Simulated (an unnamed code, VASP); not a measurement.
# Two plane-wave programs on Al2GaSb3

```xyz
12
Lattice="4.4262 0.0003 0.0003 -0.0008 7.5806 -0.0237 -0.0011 -0.0335 10.7549" Properties=species:S:1:pos:R:3 pbc="T T T"
Al   -0.0003   -0.0050    2.6881
Al    2.2121    3.7854    2.6765
Al    2.2124    1.2443    6.2753
Al    4.4248    5.0347    6.2637
Ga    4.4251    2.4964    9.8492
Ga    2.2113    6.2865    9.8372
Sb   -0.0011   -0.0342   10.7545
Sb    2.2119    3.7562   10.7429
Sb    2.2126    1.2524    3.5796
Sb    4.4251    5.0429    3.5680
Sb    4.4254    2.5018    7.1611
Sb    2.2116    6.2920    7.1491
```

Change from the starting cell: cell x2, atoms moved at random (sigma 0.1 Å) and cell strained at random (1.5 %), then relaxed without symmetry.

Alike in both runs: functional PBE; k mesh 4 × 2 × 2; occupations gaussian, width 0.1 eV; no spin polarisation.

The unnamed code relaxed the structure, and its values are those at the end. VASP's run is a single point on that final structure, the one shown.

|  | VASP | unnamed code |
| --- | --- | --- |
| version | VASP 6.6.1 | unnamed code |
| potentials or method | VASP PAW PBE potentials, release 64 (Al, Ga_d, Sb) | scalar-relativistic, plane waves, PAW |
| plane-wave cutoff (eV) | 520 | 420 |
| valence electrons in the cell | 68 | 128 |

The unnamed code gave:

* gap on the k mesh at the Fermi level (eV): 0.35
* least direct gap on the mesh (eV): 0.35
* pressure (GPa): 0.0
* rms of the force components (eV/Å): 0.003

Q: Which values does VASP return?

A: gap on the k mesh at the Fermi level (eV): 0.35; least direct gap on the mesh (eV): 0.35; pressure (GPa): 0.1; rms of the force components (eV/Å): 0.004.

VASP's potentials hold 68 valence electrons a cell and the unnamed code's 128, so a difference there can come from the potentials and not from the codes.

Spin-orbit coupling is off throughout.

Cost of the runs:

|  | unnamed code | VASP |
| --- | --- | --- |
| wall time | 40 s | not given |
| run on | 4 threads | 1 core |
| processor | Arm Neoverse V2 | Intel Xeon Platinum 8488C (Sapphire Rapids) |
| launch command | `dft run input.yaml --threads 4 --pin off --max-ram 8192MiB --backend cpu --events-out ev --progress --plain --runs-dir out` | `mpirun -np 1 vasp_std > vasp.out` |

Each run was timed once on a host shared with other jobs, which can slow it. The unnamed code's time covers its whole relaxation, of 6 steps. The unnamed code was a development build.
